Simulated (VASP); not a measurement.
Here is a VASP 6.6.1 calculation.

Contents of INCAR:

```
SYSTEM = RaSi
PREC = Accurate ; ENCUT = 500
EDIFF = 1E-6 ; ISMEAR = 0
SIGMA = 0.05 ; LREAL = .False.
LASPH = .True. ; NELM = 120
ALGO = Normal ; ISIF = 2
LWAVE = .False. ; LCHARG = .True.
GGA = PE ; LELF = .True.
LVHAR = .True. ; NBANDS = 14
GGA_COMPAT = .False.
```

Contents of KPOINTS:

```
Automatic mesh
0
Gamma
  8 8 8
  0 0 0
```

POSCAR

```
RaSi
1.0
    4.1224972519      0.0000000000      0.0000000000
    0.0000000000      4.1224972519      0.0000000000
    0.0000000000      0.0000000000      4.1224972519
Ra Si
1 1
Direct
    0.0000000000      0.0000000000      0.0000000000
    0.5000000000      0.5000000000      0.5121285709
```

Potentials or basis: VASP PAW PBE potentials, release 64 (Ra_sv, Si).

Run with:

```console
$ cat potpaw_PBE.64/Ra_sv/POTCAR potpaw_PBE.64/Si/POTCAR > POTCAR
$ mpirun -np 1 vasp_std > vasp.out
```

Question: Estimate the largest force.

Answer: 0.099 eV/Å.

Question: What does it give for the band gap on the k mesh?

Answer: Zero (bands 7 and 8 overlap by 3.03 eV).

Question: Predict the pressure.

Answer: 0.0 GPa.

Forces in eV/Å, atoms in the order of the input:
```
Ra   0.000  0.000  0.099
Si   0.000  0.000 -0.099
```

Caveat: the cell differs from its parent crystal (atom 2 (Si) moved 0.05 Å along z); spin-orbit coupling is left out, which moves the levels of the heavy elements.

The PBE single point behind this (2 atoms in its input) needed 94 s of wall time on one MPI rank of Intel Xeon 8259CL. The host was shared with other jobs, which can slow a run.
